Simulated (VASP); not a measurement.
# Ag (P6_3/mmc) in VASP: single point with LDA

Aim: the single point of Ag with LDA.

Program: VASP 6.6.1. These are calculated values, not measurements. Logs are shortened: lines on timing, memory, paths and dates and some standing lists are left out, and cuts for length are marked.

## Step 1: The cell of the first run

It takes space group P6_3/mmc (No. 194, hexagonal). Conventional cell: a = 2.973 Å, b = 2.973 Å, c = 9.426 Å, α = 90.00°, β = 90.00°, γ = 120.00°. Within 3.8 Å of Ag (site symmetry -6m2) lie 12 Ag at 2.92 to 2.97 Å. Ag (site symmetry -3m) has 12 Ag at 2.92 to 2.97 Å within 3.8 Å.

This isn't the form of Ag at room conditions, which is fcc.

## Step 2: Single point, LDA

File INCAR:

```
SYSTEM = Ag
PREC = Accurate
ENCUT = 500
EDIFF = 1E-6
ISMEAR = 1
SIGMA = 0.05
LREAL = .FALSE.
LASPH = .TRUE.
NELM = 120
ALGO = Normal
ISIF = 2
LWAVE = .FALSE.
LCHARG = .FALSE.
NBANDS = 30
GGA_COMPAT = .FALSE.
```

File KPOINTS:

```
Automatic mesh
0
G
  14 14 4
  0 0 0
```

File POSCAR:

```
Ag
1.0
    2.9727860000      0.0000000000      0.0000000000
   -1.4863930000      2.5745086900      0.0000000000
    0.0000000000      0.0000000000      9.4259590913
Ag
4
Direct
    0.3333333333      0.6666666667      0.2500000000
    0.6666666667      0.3333333333      0.7500000000
    0.0000000000      0.0000000000      0.0000000000
    0.0000000000      0.0000000000      0.5000000000
```

Potentials or basis: VASP PAW LDA potentials, release 64 (Ag).

Command:

```sh
cat potpaw_LDA.64/Ag/POTCAR > POTCAR
mpirun -np 1 vasp_std > vasp.out
```

OUTCAR:

```text
SYSTEM = Ag
   PREC = Accurate
   ENCUT = 500
   EDIFF = 1E-6
   ISMEAR = 1
   LREAL = .FALSE.
   LASPH = .TRUE.
   NELM = 120
   ISIF = 2

 ion  position               nearest neighbor table
   1  0.333  0.667  0.250-   3 2.92   4 2.92   3 2.92   4 2.92   3 2.92   4 2.92
   2  0.667  0.333  0.750-   3 2.92   4 2.92   3 2.92   4 2.92   3 2.92   4 2.92
   3  0.000  0.000  0.000-   1 2.92   2 2.92   2 2.92   1 2.92   2 2.92   1 2.92
   4  0.000  0.000  0.500-   1 2.92   2 2.92   2 2.92   1 2.92   2 2.92   1 2.92

  LATTYP: Found a hexagonal cell.
 ALAT       =     2.9727860000
 C/A-ratio  =     3.1707492875

  Lattice vectors:

 A1 = (   2.9727860000,   0.0000000000,   0.0000000000)
 A2 = (  -1.4863930000,   2.5745086900,   0.0000000000)
 A3 = (   0.0000000000,   0.0000000000,   9.4259590913)

Analysis of symmetry for initial positions (statically):
=====================================================================
 Subroutine PRICEL returns:
 Original cell was already a primitive cell.

 Routine SETGRP: Setting up the symmetry group for a
 hexagonal supercell.

 Subroutine GETGRP returns: Found 24 space group operations
 (whereof 12 operations were pure point group operations)
 out of a pool of 24 trial point group operations.

The static configuration has the point symmetry D_3d.
 The point group associated with its full space group is D_6h.

Analysis of symmetry for dynamics (positions and initial velocities):
=====================================================================
 Subroutine PRICEL returns:
 Original cell was already a primitive cell.

 Routine SETGRP: Setting up the symmetry group for a
 hexagonal supercell.

 Subroutine GETGRP returns: Found 24 space group operations
 (whereof 12 operations were pure point group operations)
 out of a pool of 24 trial point group operations.

The dynamic configuration has the point symmetry D_3d.
 The point group associated with its full space group is D_6h.

 Subroutine INISYM returns: Found 24 space group operations
 (whereof 12 operations are pure point group operations),
 and found     1 'primitive' translations

----------------------------------------------------------------------------------------

                                     Primitive cell

  volume of cell :      72.1412

  direct lattice vectors                    reciprocal lattice vectors
     2.972786000  0.000000000  0.000000000     0.336384792  0.194211813  0.000000000
    -1.486393000  2.574508690  0.000000000     0.000000000  0.388423626  0.000000000
     0.000000000  0.000000000  9.425959091     0.000000000  0.000000000  0.106090000

  length of vectors
     2.972786000  2.972786428  9.425959091     0.388423682  0.388423626  0.106090000

  position of ions in fractional coordinates (direct lattice)
     0.333333333  0.666666667  0.250000000
     0.666666667  0.333333333  0.750000000
     0.000000000  0.000000000  0.000000000
     0.000000000  0.000000000  0.500000000

  ion indices of the primitive-cell ions
   primitive index   ion index
                 1           1
                 2           2
                 3           3
                 4           4

----------------------------------------------------------------------------------------

 KPOINTS: Automatic mesh

Automatic generation of k-mesh.
 Grid dimensions read from file:
 generate k-points for:   14   14    4

 Generating k-lattice:

  Cartesian coordinates                     Fractional coordinates (reciprocal lattice)
     0.024027485  0.013872272  0.000000000     0.071428571  0.000000000  0.000000000
     0.000000000  0.027744545  0.000000000     0.000000000  0.071428571  0.000000000
     0.000000000  0.000000000  0.026522500     0.000000000  0.000000000  0.250000000

  Length of vectors
     0.027744549  0.027744545  0.026522500

  Shift w.r.t. Gamma in fractional coordinates (k-lattice)
     0.000000000  0.000000000  0.000000000

 Subroutine IBZKPT returns following result:
 ===========================================

 Found     72 irreducible k-points:

 Following reciprocal coordinates:
            Coordinates               Weight
  0.000000  0.000000  0.000000      1.000000
  0.071429  0.000000  0.000000      6.000000
  0.142857 -0.000000  0.000000      6.000000
  0.214286  0.000000  0.000000      6.000000
  0.285714  0.000000  0.000000      6.000000
  0.357143  0.000000  0.000000      6.000000
[... 16 lines left out ...]
  0.285714  0.285714  0.000000      6.000000
  0.357143  0.285714  0.000000      6.000000
 [... further k-points ...]
   k-points           NKPTS =     72   k-points in BZ     NKDIM =     72   number of bands    NBANDS=     30
   number of dos      NEDOS =    301   number of ions     NIONS =      4
   total plane-waves  NPLWV =  40320
   dimension x,y,z NGX =    24 NGY =   24 NGZ =   70
   dimension x,y,z NGXF=    48 NGYF=   48 NGZF=  140
   ions per type =               4
   NGX,Y,Z   is equivalent  to a cutoff of  13.42, 13.42, 12.35 a.u.
   NGXF,Y,Z  is equivalent  to a cutoff of  26.84, 26.84, 24.69 a.u.
 SYSTEM =  Ag
   PREC   = accura    normal or accurate (medium, high low for compatibility)
   ISTART =      0    job   : 0-new  1-cont  2-samecut
   ICHARG =      2    charge: 1-file 2-atom 10-const
   ISPIN  =      1    spin polarized calculation?
   LNONCOLLINEAR =      F non collinear calculations
   LSORBIT =      F    spin-orbit coupling
   LASPH  =      T    aspherical Exc in radial PAW
   ENCUT  =  500.0 eV  36.75 Ry    6.06 a.u.   5.42  5.42 17.19*2*pi/ulx,y,z
   NELM   =    120;   NELMIN=  2; NELMDL= -5     # of ELM steps
   EDIFF  = 0.1E-05   stopping-criterion for ELM
   LREAL  =      F    real-space projection
   EDIFFG = 0.1E-04   stopping-criterion for IOM
   NSW    =      0    number of steps for IOM
   IBRION =     -1    ionic relax: 0-MD 1-quasi-New 2-CG
   NFREE  =      0    steps in history (QN), initial steepest desc. (CG)
   ISIF   =      2    stress and relaxation
   ISYM   =      2    0-nonsym 1-usesym 2-fastsym
   POTIM  = 0.5000    time-step for ionic-motion
   TEBEG  =    0.0;   TEEND  =   0.0 temperature during run
   PSTRESS=    0.0 pullay stress
   NELECT =      44.0000    total number of electrons
   NUPDOWN=      -1.0000    fix difference up-down
   EMIN   =  10.00;   EMAX   =-10.00  energy-range for DOS
   EFERMI =   0.00;   METHOD = LEGACY
   ISMEAR =     1;   SIGMA  =   0.05  broadening in eV -4-tet -1-fermi 0-gaus
   EFERMI_NEDOS =   21; number of points for ismear=-14 and -15
   IALGO  =     38    algorithm
   IMIX   =      4    mixing-type and parameters
     AMIX     =   0.40;   BMIX     =  1.00
     AMIX_MAG =   1.60;   BMIX_MAG =  1.00
  volume/ion in A,a.u.               =      18.04       121.71
  Fermi-wavevector in a.u.,A,eV,Ry     =   1.388347  2.623594 26.225311  1.927506
  Thomas-Fermi vector in A             =   2.512481
   LORBIT       =      0    0 simple, 1 ext, 2 COOP (PROOUT), +10 PAW based schemes
   GGA     = CA    functional components
   LHFCALC =     F    Hartree Fock is set to
   AEXX    =    0.0000 exact exchange contribution
   IVDW    =     0    specifies the selected vdW correction
   LEPSILON=     F    determine dielectric tensor
   LRPA    =     F    only Hartree local field effects (RPA)
 non-spin polarized calculation
 Methfessel and Paxton  Order N= 1 SIGMA  =   0.05
  energy-cutoff  :      500.00
  volume of cell :       72.14
 maximum number of plane-waves:      1871
 NGX is ok and might be reduce to    24

 number of electron      43.9999981 magnetization

 Free energy of the ion-electron system (eV)
  ---------------------------------------------------
  ext. energy  EPLUGINS =         0.00000000
  ---------------------------------------------------
  free energy    TOTEN  =       -14.78795690 eV

  energy without entropy =      -14.78756037  energy(sigma->0) =      -14.78782473

 E-fermi :   7.3169     XC(G=0): -12.2546

 val. band max:        7.3116083545   @ k =   0.0000   0.0000   0.0000
 cond. band min:       7.3221095746   @ k =   0.5000  -0.0000   0.2500
 fundamental gap:      0.0105012201
 Fermi energy:         7.3169445476

 k-point     1 :       0.0000    0.0000    0.0000
  band No.  band energies     occupation
      1      -0.0432      2.00000
      2       1.3506      2.00000
      3       1.3755      2.00000
      4       1.3791      2.00000
      5       2.7537      2.00000
      6       2.7537      2.00000
[... 22 lines left out ...]
     29      22.7889      0.00000
     30      23.6080      0.00000

 k-point     2 :       0.0714    0.0000    0.0000
  band No.  band energies     occupation
      1       0.0887      2.00000
      2       1.4255      2.00000
      3       1.4881      2.00000
      4       1.4898      2.00000
      5       2.6943      2.00000
      6       2.7162      2.00000
[... 22 lines left out ...]
     29      22.6323      0.00000
     30      22.8015      0.00000

 k-point     3 :       0.1429   -0.0000    0.0000
  band No.  band energies     occupation
      1       0.4658      2.00000
      2       1.6114      2.00000
      3       1.7749      2.00000
      4       1.7766      2.00000
      5       2.4497      2.00000
      6       2.6231      2.00000
[... 22 lines left out ...]
     29      21.3019      0.00000
     30      21.3294      0.00000

 k-point     4 :       0.2143    0.0000    0.0000
  band No.  band energies     occupation
      1       1.0055      2.00000
      2       1.7500      2.00000
      3       1.9479      2.00000
      4       2.0275      2.00000
      5       2.2667      2.00000
      6       2.3719      2.00000
[... 616 lines left out ...]
     29      15.1246      0.00000
     30      15.3946      0.00000

 k-point    23 :       0.2857    0.2857    0.0000
  band No.  band energies     occupation
      1       1.8585      2.00000
      2       1.8812      2.00000
      3       1.9358      2.00000
      4       2.1373      2.00000
      5       2.3063      2.00000
      6       2.3321      2.00000
[... 22 lines left out ...]
     29      13.7211      0.00000
     30      15.1043      0.00000

 k-point    24 :       0.3571    0.2857    0.0000
  band No.  band energies     occupation
      1       1.8566      2.00000
      2       1.9547      2.00000
      3       2.0367      2.00000
      4       2.1294      2.00000
      5       2.1654      2.00000
      6       2.2473      2.00000
[... 22 lines left out ...]
     29      13.5553      0.00000
     30      16.3620      0.00000

 [... further k-points ...]
[... 5 lines left out ...]
  --------------------------------------------------------------------------------------
  -------------------------------------------------------------------------------------
  Total       -5.3388196     -5.3388216     -4.6348204      0.0000000      0.0000000      0.0000000
  in kB     -118.5693032   -118.5693487   -102.9342562      0.0000000      0.0000000      0.0000000
  external PRESSURE =    -113.3576360 kB  Pullay stress =       0.0000000 kB

 VOLUME and BASIS-vectors are now :
 -----------------------------------------------------------------------------
  energy-cutoff  :      500.00
  volume of cell :       72.14
      direct lattice vectors                 reciprocal lattice vectors
     2.972786000  0.000000000  0.000000000     0.336384792  0.194211813  0.000000000
    -1.486393000  2.574508690  0.000000000     0.000000000  0.388423626  0.000000000
     0.000000000  0.000000000  9.425959091     0.000000000  0.000000000  0.106090000

 POSITION                                       TOTAL-FORCE (eV/Angst)
 -----------------------------------------------------------------------------------
     -0.00000      1.71634      2.35649         0.000000     -0.000000      0.000000
      1.48639      0.85817      7.06947        -0.000000      0.000000      0.000000
      0.00000      0.00000      0.00000         0.000000      0.000000     -0.000000
      0.00000      0.00000      4.71298         0.000000      0.000000     -0.000000
 -----------------------------------------------------------------------------------
    total drift:                               -0.000000      0.000000      0.000000

  FREE ENERGIE OF THE ION-ELECTRON SYSTEM (eV)
  ---------------------------------------------------
  free  energy   TOTEN  =       -14.7879569027 eV

  energy  without entropy=      -14.7875603696  energy(sigma->0) =      -14.78782473
```

It took 94 s on 1 thread of Intel Xeon (Emerald Rapids), shared host; peak memory 0.23 GiB.

Results:

```yaml
Free_energy: -14.7880 eV
Pressure: -11.3 GPa
Band_gap_on_the_k_mesh: zero (bands 22 and 23 overlap by 5.50 eV)
```

Levels at points of the mesh, in eV from the Fermi level:
```tsv
k point	band 19	band 20	band 21	band 22	band 23	band 24	band 25	band 26
(0.00, 0.00, 0.00)	-3.49	-3.23	-3.23	-2.85	-2.85	-0.01	3.72	11.37
(0.50, 0.00, 0.00)	-2.68	-2.67	-0.11	0.82	0.90	1.43	3.95	4.07
(0.00, 0.00, 0.50)	-3.02	-3.02	-3.02	-3.02	-2.14	-2.14	6.67	6.67
(0.50, 0.00, 0.50)	-2.75	-2.75	0.26	0.26	1.30	1.30	4.51	4.51
```

Caveat: the cell stands under tension.
